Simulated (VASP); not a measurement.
A run of VASP 6.6.1:

Contents of INCAR:

```
SYSTEM = BaOs
PREC     = Accurate       ! precision mode
ENCUT    = 600            ! plane-wave cutoff, eV
EDIFF    = 1E-6           ! SCF threshold, eV
ISMEAR   = 0              ! smearing method
SIGMA    = 0.05           ! smearing width, eV
LREAL    = .FALSE.        ! projectors in reciprocal space
LASPH    = .TRUE.         ! aspherical terms in the spheres
NELM     = 120            ! most SCF steps
ALGO     = Normal         ! electronic algorithm
ISIF     = 2              ! what is computed and relaxed
LWAVE    = .FALSE.        ! write WAVECAR
LCHARG   = .TRUE.         ! write CHGCAR
GGA      = PE             ! functional
LELF     = .TRUE.         ! ELF
LVHAR    = .TRUE.       
NBANDS   = 16             ! bands
GGA_COMPAT= .FALSE.
```

The input KPOINTS:

```
regular mesh
0
G
  8 8 8
  0 0 0
```

Contents of POSCAR:

```
BaOs
1.0
    3.6775816525      0.0000000000      0.0000000000
    0.0000000000      3.6775816525      0.0000000000
    0.0000000000      0.0000000000      3.6775816525
Ba Os
1 1
Direct
    0.0000000000      0.0000000000      0.0000000000
    0.5000000000      0.5000000000      0.5000000000
```

Potentials or basis: VASP PAW PBE potentials, release 64 (Ba_sv, Os).

The run is started by

```console
$ cat potpaw_PBE.64/Ba_sv/POTCAR potpaw_PBE.64/Os/POTCAR > POTCAR
$ mpirun -np 1 vasp_std > vasp.out
```

Hardware: 1 thread of Intel(R) Xeon(R) Processor (Emerald Rapids) (shared host).

**Question.** Estimate the wall time of this run.

**Answer.** Run time: 16 s on 1 thread of Intel(R) Xeon(R) Processor (Emerald Rapids), with other jobs on the host, peak memory 0.19 GiB. Counts: scf iterations 13, k points 35.
